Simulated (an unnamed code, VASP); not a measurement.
**Zr2AlN3 in VASP and in the unnamed code**

INCAR

```
SYSTEM = Zr2AlN3
  PREC = Accurate
  ENCUT = 600
  EDIFF = 1E-6
  ISMEAR = 0
  SIGMA = 0.1
  LREAL = .FALSE.
  LASPH = .TRUE.
  NELM = 120
  ALGO = Normal
  ISIF = 2
  LWAVE = .FALSE.
  LCHARG = .FALSE.
  GGA = PE
  NBANDS = 30
  GGA_COMPAT = .FALSE.
```

Contents of KPOINTS:

```
Automatic mesh
0
G
  6 6 2
  0 0 0
```

The input POSCAR:

```
Zr2AlN3
1.0
    3.3576657200      0.0000000000      0.0000000000
   -1.6788328600      2.9078238100      0.0000000000
    0.0000000000      0.0000000000      8.2245677400
Zr Al N
2 1 3
Direct
    0.3333333300      0.6666666700      0.1666666700
    0.6666666700      0.3333333300      0.8333333300
    0.0000000000      0.0000000000      0.5000000000
    0.3333333300      0.6666666700      0.6666666700
    0.6666666700      0.3333333300      0.3333333300
    0.0000000000      0.0000000000      0.0000000000
```

Input for the unnamed code:

```yaml
crystal:
  lattice:
    - [3.35766572, 0.0, 0.0]
    - [-1.67883286, 2.90782381, 0.0]
    - [0.0, 0.0, 8.22456774]
  atoms:
    - { symbol: Zr, position: [0.33333333, 0.66666667, 0.16666667] }
    - { symbol: Zr, position: [0.66666667, 0.33333333, 0.83333333] }
    - { symbol: Al, position: [0.0, 0.0, 0.5] }
    - { symbol: "N", position: [0.33333333, 0.66666667, 0.66666667] }
    - { symbol: "N", position: [0.66666667, 0.33333333, 0.33333333] }
    - { symbol: "N", position: [0.0, 0.0, 0.0] }
basis:
  ecutwfc: 420
kpoints:
  mp_grid: { grid: [6, 6, 2] }
hamiltonian:
  xc: pbe
scf:
  occupations: { method: gaussian, width: 0.1 }
  lower_state_search: "off"
output:
  forces: true
  stress: true
  eigenvalues: true
```

Alike in both runs: task single point; functional PBE; k mesh 6 × 6 × 2; occupations gaussian, width 0.1 eV; no spin polarisation.

|  | VASP | unnamed code |
| --- | --- | --- |
| version | VASP 6.6.1 | unnamed code |
| potentials or method | VASP PAW PBE potentials, release 64 (Zr_sv, Al, N) | scalar-relativistic, plane waves, PAW |
| plane-wave cutoff (eV) | 600 | 420 |
| valence electrons in the cell | 42 | 42 |

The unnamed code gave:

- gap on the k mesh at the Fermi level (eV): none
- pressure (GPa): -27.6
- traceless stress, the component that is largest in VASP (GPa): 1.83
- rms of the force components (eV/Å): 0.642

Estimate VASP's values.

gap on the k mesh at the Fermi level (eV): none; pressure (GPa): -27.6; traceless stress, the component that is largest in VASP (GPa): 1.82; rms of the force components (eV/Å): 0.643.

Atom by atom the forces differ by 0.003 eV/Å (rms over components). A gap of «none» marks a metal or a gap that the smearing closes.

The k mesh is coarse, so the values compare programs but aren't converged.

Time and hardware:

|  | VASP | unnamed code |
| --- | --- | --- |
| wall time | not given | 6.7 s |
| run on | 1 core | 1 thread |
| processor | Intel Xeon 6975P-C (Granite Rapids) | AMD EPYC (Zen 3) |
| launch command | `mpirun -np 1 vasp_std > vasp.out` | `dft run input.yaml --threads 1 --pin off --max-ram 2560MiB --backend cpu --events-out ev --progress --plain --runs-dir out` |

Each run was timed once on a shared host, so it is rough. A run may also have computed things that aren't shown. The unnamed code was a development build.
